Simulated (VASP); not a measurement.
A run of VASP 6.6.1:

File INCAR:

```
  PREC = Accurate
  ENCUT = 400
  EDIFF = 1E-6
  ISMEAR = 0
  SIGMA = 0.1
  LREAL = F
  LASPH = T
  NELM = 120
  ALGO = Normal
  ISIF = 2
  LWAVE = F
  LCHARG = F
  LDIPOL = T
  IDIPOL = 3
  DIPOL = 0.5 0.5 0.500
  GGA = PE
  IVDW = 12
  NBANDS = 19
  GGA_COMPAT = F
  NELMDL = -8
```

The input KPOINTS:

```
Automatic mesh
0
Gamma
  6 6 1
```

Contents of POSCAR:

```
TiSeS
1.0
    3.3839484117      0.0000000000      0.0000000000
   -1.6919742059      2.9305852897      0.0000000000
    0.0000000000      0.0000000000     32.0000000000
Ti S Se
1 1 1
Direct
    0.0000000000      0.0000000000      0.5029157332
    0.3333333333      0.6666666667      0.5472622109
    0.3333333333      0.6666666667      0.4498220560
```

Potentials or basis: VASP PAW PBE potentials, release 64 (Ti_sv, S, Se).

Launch:

```console
$ cat potpaw_PBE.64/Ti_sv/POTCAR potpaw_PBE.64/S/POTCAR potpaw_PBE.64/Se/POTCAR > POTCAR
$ mpirun -np 1 vasp_std > vasp.out
```

Hardware: 1 thread of Intel Xeon 8481C, on a shared host.

Problem. How long does it take, and how much memory?

Solution. It took 78 s on 1 thread of Intel Xeon 8481C, with other jobs on the host, peak memory 0.35 GiB. Counts: scf iterations 28, k points 7.
